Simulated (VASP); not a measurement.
**Ta4N: single point with PBE**

Crystal: Ta4N.

```
Ta N
1.0
     4.40215    0.00000    0.00000
     0.00000    4.40215    0.00000
     0.00000    0.00000    4.40215
Ta N
4 1
Direct
  0.25818 0.74182 0.74182
  0.74182 0.25818 0.74182
  0.74182 0.74182 0.25818
  0.25818 0.25818 0.25818
  0.00000 0.00000 0.00000
```

The cell was generated, and may not be a known phase.

```yaml
Program: VASP 6.6.1
Task: single point
Functional: PBE
Potentials_or_basis: VASP PAW PBE potentials, release 64 (Ta_sv_GW, N)
Cutoff: 700 eV
k_mesh: 8 × 8 × 8
Occupations: gaussian, width 0.1 eV
Spin: no spin polarisation
```

```json
{
 "Pressure": "-0.1 GPa",
 "Largest force": "0.053 eV/Å",
 "Band gap on the k mesh": "zero (an odd number of electrons rules out a gap without spin polarisation)"
}
```

Forces on the atoms (eV/Å):
```
Ta   0.031 -0.031 -0.031
Ta  -0.031  0.031 -0.031
Ta  -0.031 -0.031  0.031
Ta   0.031  0.031  0.031
N    0.000  0.000  0.000
```

Levels at points of the mesh, in eV from the Fermi level:
```csv
k point,band 26,band 27,band 28,band 29,band 30,band 31,band 32,band 33
"(0.00, 0.00, 0.00)",-2.10,-0.87,1.92,1.92,2.38,2.38,2.38,3.10
"(0.50, 0.00, 0.00)",-1.32,-1.14,-1.11,-0.02,0.14,1.59,1.59,2.08
"(0.50, 0.50, 0.00)",-0.96,-0.73,-0.73,-0.16,-0.16,1.33,1.52,1.52
"(0.50, 0.50, 0.50)",0.00,0.32,0.32,0.32,0.35,0.35,0.35,3.15
```

Wall time 110 s on 1 thread of Intel(R) Xeon(R) 6975P-C (Granite Rapids), with other jobs on the host, peak memory 0.33 GiB.

Caveat: spin-orbit coupling is left out, which moves the levels of the heavy elements.
